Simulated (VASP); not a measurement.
# BaZrO3 (Pm-3m) in VASP: further runs

Runs on BaZrO3. Level: r2SCAN. Tasks: single point.

All numbers are computed with VASP 6.6.1; they aren't measurements. Logs are shortened: lines on timing, memory, paths and dates and some standing lists are left out, and cuts for length are marked.

**1. The cell of the first run**

Symmetry: Pm-3m, No. 221, cubic system. The conventional cell has a = 4.173 Å, b = 4.173 Å, c = 4.173 Å, α = 90.00°, β = 90.00°, γ = 90.00°. Within 3.9 Å of Ba (site symmetry m-3m) lie 12 O at 2.95 Å and 8 Zr at 3.61 Å. Zr (site symmetry m-3m) has 6 O at 2.09 Å within 2.8 Å. O (site symmetry 4/mmm) has 2 Zr at 2.09 Å within 2.8 Å.

**2. Single point, r2SCAN**

The input, POSCAR:

```
BaZrO3
1.0
    4.1725136757      0.0000000000      0.0000000000
    0.0000000000      4.1725136757      0.0000000000
    0.0000000000      0.0000000000      4.1725136757
Ba Zr O
1 1 3
Direct
    0.0000000000      0.0000000000      0.0000000000
    0.5000000000      0.5000000000      0.5000000000
    0.0000000000      0.5000000000      0.5000000000
    0.5000000000      0.0000000000      0.5000000000
    0.5000000000      0.5000000000      0.0000000000
```

The input, INCAR.step1:

```
ALGO = Normal
EDIFF = 1E-5
ENCUT = 1480
GGA = PE
GGA_COMPAT = F
ISMEAR = 0
LASPH = T
LCHARG = F
LREAL = F
LWAVE = T
NBANDS = 28
NELM = 120
PREC = Accurate
SIGMA = 0.01
```

The input, INCAR.step2:

```
ALGO = Normal
EDIFF = 1E-6
ENCUT = 1480
GGA_COMPAT = F
ISIF = 2
ISMEAR = 0
ISTART = 1
LASPH = T
LCHARG = F
LMIXTAU = T
LREAL = F
LWAVE = F
METAGGA = R2SCAN
NBANDS = 28
NELM = 120
PREC = Accurate
SIGMA = 0.01
```

The input, KPOINTS:

```
k-points
0
Gamma
  6 6 6
```

Potentials or basis: VASP PAW PBE potentials, release 64 (Ba_sv, Zr_sv, O_h).

The run is started by

```bash
$ cat potpaw_PBE.64/Ba_sv/POTCAR potpaw_PBE.64/Zr_sv/POTCAR potpaw_PBE.64/O_h/POTCAR > POTCAR
$ cp INCAR.step1 INCAR
$ mpirun -np 1 vasp_std > vasp.out
$ cp INCAR.step2 INCAR
$ mpirun -np 1 vasp_std > vasp.out
```

OUTCAR:

```text
EDIFF = 1E-6
   ENCUT = 1480
   ISIF = 2
   ISMEAR = 0
   ISTART = 1
   LASPH = T
   LREAL = F
   METAGGA = R2SCAN
   NELM = 120
   PREC = Accurate

 ion  position               nearest neighbor table
   1  0.000  0.000  0.000-   3 2.95   4 2.95   5 2.95   3 2.95   4 2.95   3 2.95   5 2.95   3 2.95
                             4 2.95   5 2.95   4 2.95   5 2.95   2 3.61   2 3.61   2 3.61   2 3.61
   2  0.500  0.500  0.500-   3 2.09   4 2.09   5 2.09   5 2.09   4 2.09   3 2.09   1 3.61   1 3.61
                             1 3.61   1 3.61   1 3.61   1 3.61   1 3.61   1 3.61
   3  0.000  0.500  0.500-   2 2.09   2 2.09   1 2.95   1 2.95   1 2.95   1 2.95
   4  0.500  0.000  0.500-   2 2.09   2 2.09   1 2.95   1 2.95   1 2.95   1 2.95
   5  0.500  0.500  0.000-   2 2.09   2 2.09   1 2.95   1 2.95   1 2.95   1 2.95

  LATTYP: Found a simple cubic cell.
 ALAT       =     4.1725136757

  Lattice vectors:

 A1 = (   4.1725136757,   0.0000000000,   0.0000000000)
 A2 = (   0.0000000000,   4.1725136757,   0.0000000000)
 A3 = (   0.0000000000,   0.0000000000,   4.1725136757)

Analysis of symmetry for initial positions (statically):
=====================================================================
 Subroutine PRICEL returns:
 Original cell was already a primitive cell.

 Routine SETGRP: Setting up the symmetry group for a
 simple cubic supercell.

 Subroutine GETGRP returns: Found 48 space group operations
 (whereof 48 operations were pure point group operations)
 out of a pool of 48 trial point group operations.

The static configuration has the point symmetry O_h .

Analysis of symmetry for dynamics (positions and initial velocities):
=====================================================================
 Subroutine PRICEL returns:
 Original cell was already a primitive cell.

 Routine SETGRP: Setting up the symmetry group for a
 simple cubic supercell.

 Subroutine GETGRP returns: Found 48 space group operations
 (whereof 48 operations were pure point group operations)
 out of a pool of 48 trial point group operations.

The dynamic configuration has the point symmetry O_h .

 Subroutine INISYM returns: Found 48 space group operations
 (whereof 48 operations are pure point group operations),
 and found     1 'primitive' translations

[... 94 lines left out ...]
   NELM   =    120;   NELMIN=  2; NELMDL=  0     # of ELM steps
   EDIFF  = 0.1E-05   stopping-criterion for ELM
   LREAL  =      F    real-space projection
   EDIFFG = 0.1E-04   stopping-criterion for IOM
   NSW    =      0    number of steps for IOM
   IBRION =     -1    ionic relax: 0-MD 1-quasi-New 2-CG
   NFREE  =      0    steps in history (QN), initial steepest desc. (CG)
   ISIF   =      2    stress and relaxation
   ISYM   =      2    0-nonsym 1-usesym 2-fastsym
   POTIM  = 0.5000    time-step for ionic-motion
   TEBEG  =    0.0;   TEEND  =   0.0 temperature during run
   PSTRESS=    0.0 pullay stress
   NELECT =      40.0000    total number of electrons
   NUPDOWN=      -1.0000    fix difference up-down
   EMIN   =  10.00;   EMAX   =-10.00  energy-range for DOS
   EFERMI =   0.00;   METHOD = LEGACY
   ISMEAR =     0;   SIGMA  =   0.01  broadening in eV -4-tet -1-fermi 0-gaus
   EFERMI_NEDOS =   21; number of points for ismear=-14 and -15
   IALGO  =     38    algorithm
   IMIX   =      4    mixing-type and parameters
     AMIX     =   0.40;   BMIX     =  1.00
     AMIX_MAG =   1.60;   BMIX_MAG =  1.00
  volume/ion in A,a.u.               =      14.53        98.04
  Fermi-wavevector in a.u.,A,eV,Ry     =   1.341829  2.535688 24.497346  1.800504
  Thomas-Fermi vector in A             =   2.470031
   LORBIT       =      0    0 simple, 1 ext, 2 COOP (PROOUT), +10 PAW based schemes
   METAGGA = R2SCAN    functional components
   LHFCALC =     F    Hartree Fock is set to
   AEXX    =    0.0000 exact exchange contribution
   IVDW    =     0    specifies the selected vdW correction
   LEPSILON=     F    determine dielectric tensor
   LRPA    =     F    only Hartree local field effects (RPA)
 non-spin polarized calculation
 Gauss-broadening in eV      SIGMA  =   0.01
  energy-cutoff  :     1480.00
  volume of cell :       72.64
 maximum number of plane-waves:      9448
 NGX is ok and might be reduce to    54
   NGX = 27   NGY = 27   NGZ = 27

 number of electron      39.9999998 magnetization

 Free energy of the ion-electron system (eV)
  ---------------------------------------------------
  ext. energy  EPLUGINS =         0.00000000
  ---------------------------------------------------
  free energy    TOTEN  =       -85.10904913 eV

  energy without entropy =      -85.10904913  energy(sigma->0) =      -85.10904913

 E-fermi :   3.9963     XC(G=0): -11.4678

 val. band max:        3.8906848934   @ k =   0.5000   0.5000   0.5000
 cond. band min:       7.6389456094   @ k =   0.0000   0.0000   0.0000
 fundamental gap:      3.7482607160
 Fermi energy:         3.9963141530

 k-point     1 :       0.0000    0.0000    0.0000
  band No.  band energies     occupation
      1     -44.5229      2.00000
      2     -22.0601      2.00000
      3     -21.9851      2.00000
      4     -21.9851      2.00000
      5     -21.9851      2.00000
      6     -13.4678      2.00000
[... 609 lines left out ...]
     27      13.7336      0.00000
     28      13.7336      0.00000

------------------------ aborting loop because EDIFF is reached ----------------------------------------

  FORCE on cell =-STRESS in cart. coord.  units (eV):
  Direction    XX          YY          ZZ          XY          YZ          ZX
  --------------------------------------------------------------------------------------
  -------------------------------------------------------------------------------------
  Total        2.2796328      2.2796328      2.2796328     -0.0000000     -0.0000000      0.0000000
  in kB       50.2784835     50.2784835     50.2784835     -0.0000000     -0.0000000      0.0000000
  external PRESSURE =      50.2784835 kB  Pullay stress =       0.0000000 kB

 VOLUME and BASIS-vectors are now :
 -----------------------------------------------------------------------------
  energy-cutoff  :     1480.00
  volume of cell :       72.64
      direct lattice vectors                 reciprocal lattice vectors
     4.172513676  0.000000000  0.000000000     0.239663684  0.000000000  0.000000000
     0.000000000  4.172513676  0.000000000     0.000000000  0.239663684  0.000000000
     0.000000000  0.000000000  4.172513676     0.000000000  0.000000000  0.239663684

 POSITION                                       TOTAL-FORCE (eV/Angst)
 -----------------------------------------------------------------------------------
      0.00000      0.00000      0.00000         0.000000      0.000000      0.000000
      2.08626      2.08626      2.08626         0.000000      0.000000      0.000000
      0.00000      2.08626      2.08626         0.000000      0.000000      0.000000
      2.08626      0.00000      2.08626         0.000000      0.000000      0.000000
      2.08626      2.08626      0.00000         0.000000      0.000000      0.000000
 -----------------------------------------------------------------------------------
    total drift:                                0.000000      0.000000      0.000000

  FREE ENERGIE OF THE ION-ELECTRON SYSTEM (eV)
  ---------------------------------------------------
  free  energy   TOTEN  =       -85.1090491327 eV

  energy  without entropy=      -85.1090491327  energy(sigma->0) =      -85.10904913
```

OUTCAR.step1:

```text
EDIFF = 1E-5
   ENCUT = 1480
   GGA = PE
   ISMEAR = 0
[... 848 lines left out ...]
      2.08626      2.08626      2.08626         0.000000      0.000000      0.000000
      0.00000      2.08626      2.08626         0.000000      0.000000      0.000000
      2.08626      0.00000      2.08626         0.000000      0.000000      0.000000
      2.08626      2.08626      0.00000         0.000000      0.000000      0.000000
 -----------------------------------------------------------------------------------
    total drift:                                0.000000      0.000000      0.000000

  FREE ENERGIE OF THE ION-ELECTRON SYSTEM (eV)
  ---------------------------------------------------
  free  energy   TOTEN  =       -41.6731667045 eV

  energy  without entropy=      -41.6731667045  energy(sigma->0) =      -41.67316670
```

Wall time 5.4 min (1 thread of Intel Xeon 6975P-C (Granite Rapids), shared host); peak memory 0.56 GiB.

Results:

- Free energy: -85.1090 eV
- Pressure: 5.0 GPa
- Band gap on the k mesh: 3.75 eV (least direct gap 3.97 eV)

Caveat: the cell stands under pressure; the PAW data sets were made with another functional, which shifts forces and pressure a little; spin-orbit coupling is left out, which moves the levels of the heavy elements. A k mesh can miss the band edges.

**3. Single point, r2SCAN**

This run uses another cell than the first one, of 14.30 Å³/atom.

Changes to POSCAR since step 2:

```diff
@@ -2,5 +2,5 @@
 1.0
-    4.1725136757      0.0000000000      0.0000000000
-    0.0000000000      4.1725136757      0.0000000000
-    0.0000000000      0.0000000000      4.1725136757
+    4.1502172144      0.0000000000      0.0000000000
+    0.0000000000      4.1502172144      0.0000000000
+    0.0000000000      0.0000000000      4.1502172144
 Ba Zr O
```

INCAR.step1 is that of step 2.

INCAR.step2 is that of step 2.

KPOINTS is that of step 2.

Potentials or basis: VASP PAW PBE potentials, release 64 (Ba_sv, Zr_sv, O_h).

The run is started by

```bash
$ cat potpaw_PBE.64/Ba_sv/POTCAR potpaw_PBE.64/Zr_sv/POTCAR potpaw_PBE.64/O_h/POTCAR > POTCAR
$ cp INCAR.step1 INCAR
$ mpirun -np 1 vasp_std > vasp.out
$ cp INCAR.step2 INCAR
$ mpirun -np 1 vasp_std > vasp.out
```

OUTCAR:

```text
EDIFF = 1E-6
   ENCUT = 1480
   ISIF = 2
   ISMEAR = 0
   ISTART = 1
   LASPH = T
   LREAL = F
   METAGGA = R2SCAN
   NELM = 120
   PREC = Accurate

 ion  position               nearest neighbor table
   1  0.000  0.000  0.000-   3 2.93   4 2.93   5 2.93   3 2.93   4 2.93   3 2.93   5 2.93   3 2.93
                             4 2.93   5 2.93   4 2.93   5 2.93   2 3.59   2 3.59   2 3.59   2 3.59
   2  0.500  0.500  0.500-   3 2.08   4 2.08   5 2.08   5 2.08   4 2.08   3 2.08   1 3.59   1 3.59
[... 821 lines left out ...]
  --------------------------------------------------------------------------------------
  -------------------------------------------------------------------------------------
  Total        3.6053375      3.6053375      3.6053375      0.0000000     -0.0000000      0.0000000
  in kB       80.8060765     80.8060765     80.8060765      0.0000000     -0.0000000      0.0000000
  external PRESSURE =      80.8060765 kB  Pullay stress =       0.0000000 kB

 VOLUME and BASIS-vectors are now :
 -----------------------------------------------------------------------------
  energy-cutoff  :     1480.00
  volume of cell :       71.48
      direct lattice vectors                 reciprocal lattice vectors
     4.150217214  0.000000000  0.000000000     0.240951244  0.000000000  0.000000000
     0.000000000  4.150217214  0.000000000     0.000000000  0.240951244  0.000000000
     0.000000000  0.000000000  4.150217214     0.000000000  0.000000000  0.240951244

 POSITION                                       TOTAL-FORCE (eV/Angst)
 -----------------------------------------------------------------------------------
      0.00000      0.00000      0.00000         0.000000      0.000000      0.000000
      2.07511      2.07511      2.07511         0.000000      0.000000      0.000000
      0.00000      2.07511      2.07511         0.000000      0.000000      0.000000
      2.07511      0.00000      2.07511         0.000000      0.000000      0.000000
      2.07511      2.07511      0.00000         0.000000      0.000000      0.000000
 -----------------------------------------------------------------------------------
    total drift:                                0.000000      0.000000      0.000000

  FREE ENERGIE OF THE ION-ELECTRON SYSTEM (eV)
  ---------------------------------------------------
  free  energy   TOTEN  =       -85.0605988376 eV

  energy  without entropy=      -85.0605988376  energy(sigma->0) =      -85.06059884
```

OUTCAR.step1:

```text
EDIFF = 1E-5
   ENCUT = 1480
   GGA = PE
   ISMEAR = 0
[... 848 lines left out ...]
      2.07511      2.07511      2.07511         0.000000      0.000000      0.000000
      0.00000      2.07511      2.07511         0.000000      0.000000      0.000000
      2.07511      0.00000      2.07511         0.000000      0.000000      0.000000
      2.07511      2.07511      0.00000         0.000000      0.000000      0.000000
 -----------------------------------------------------------------------------------
    total drift:                                0.000000      0.000000      0.000000

  FREE ENERGIE OF THE ION-ELECTRON SYSTEM (eV)
  ---------------------------------------------------
  free  energy   TOTEN  =       -41.6077544264 eV

  energy  without entropy=      -41.6077544264  energy(sigma->0) =      -41.60775443
```

Wall time 9.5 min (1 thread of Intel Xeon Platinum 8559C (Emerald Rapids), shared host); peak memory 0.58 GiB.

Results:

```yaml
Free_energy: -85.0606 eV
Pressure: 8.1 GPa
Band_gap_on_the_k_mesh: 3.79 eV (least direct gap 3.99 eV)
```

Caveat: the cell stands under pressure; the PAW data sets were made with another functional, which shifts forces and pressure a little; spin-orbit coupling is left out, which moves the levels of the heavy elements.

**4. Single point, r2SCAN**

This run uses another cell than the first one, of 14.87 Å³/atom.

Changes to POSCAR since step 3:

```diff
@@ -2,5 +2,5 @@
 1.0
-    4.1502172144      0.0000000000      0.0000000000
-    0.0000000000      4.1502172144      0.0000000000
-    0.0000000000      0.0000000000      4.1502172144
+    4.2051719888      0.0000000000      0.0000000000
+    0.0000000000      4.2051719888      0.0000000000
+    0.0000000000      0.0000000000      4.2051719888
 Ba Zr O
```

The input, INCAR.step1:

```
ALGO = Normal ; EDIFF = 1E-5
ENCUT = 1480 ; GGA = PE
GGA_COMPAT = False ; ISMEAR = 0
LASPH = True ; LCHARG = False
LREAL = False ; LWAVE = True
NBANDS = 28 ; NELM = 120
PREC = Accurate ; SIGMA = 0.01
```

The input, INCAR.step2:

```
ALGO = Normal ; EDIFF = 1E-6
ENCUT = 1480 ; GGA_COMPAT = False
ISIF = 2 ; ISMEAR = 0
ISTART = 1 ; LASPH = True
LCHARG = False ; LMIXTAU = True
LREAL = False ; LWAVE = False
METAGGA = R2SCAN ; NBANDS = 28
NELM = 120 ; PREC = Accurate
SIGMA = 0.01
```

KPOINTS is that of step 3.

The run is started by

```bash
$ cat potpaw_PBE.64/Ba_sv/POTCAR potpaw_PBE.64/Zr_sv/POTCAR potpaw_PBE.64/O_h/POTCAR > POTCAR
$ cp INCAR.step1 INCAR
$ mpirun -np 1 vasp_std > vasp.out
$ cp INCAR.step2 INCAR
$ mpirun -np 1 vasp_std > vasp.out
```

Wall time 6.1 min (1 thread of Intel Xeon 6975P-C (Granite Rapids), shared host); peak memory 0.58 GiB.

It converged, with:

```yaml
Free_energy: -85.1421 eV
Pressure: 0.9 GPa
Band_gap_on_the_k_mesh: 3.69 eV (least direct gap 3.94 eV)
```

Levels at points of the mesh, in eV from the valence-band top:
| k point | band 18 | band 19 | band 20 | band 21 | band 22 | band 23 |
| --- | --- | --- | --- | --- | --- | --- |
| (0.00, 0.00, 0.00) | -0.25 | -0.25 | -0.25 | 3.69 | 3.69 | 3.69 |
| (0.50, 0.00, 0.00) | -1.66 | -0.49 | -0.49 | 4.12 | 6.17 | 6.17 |
| (0.50, 0.50, 0.00) | -0.94 | -0.84 | -0.07 | 6.14 | 6.14 | 6.94 |
| (0.50, 0.50, 0.50) | 0.00 | 0.00 | 0.00 | 6.59 | 6.59 | 6.59 |

Caveat: the PAW data sets were made with another functional, which shifts forces and pressure a little; spin-orbit coupling is left out, which moves the levels of the heavy elements. A k mesh can miss the band edges.

(Part 1 of 2 ends here.)
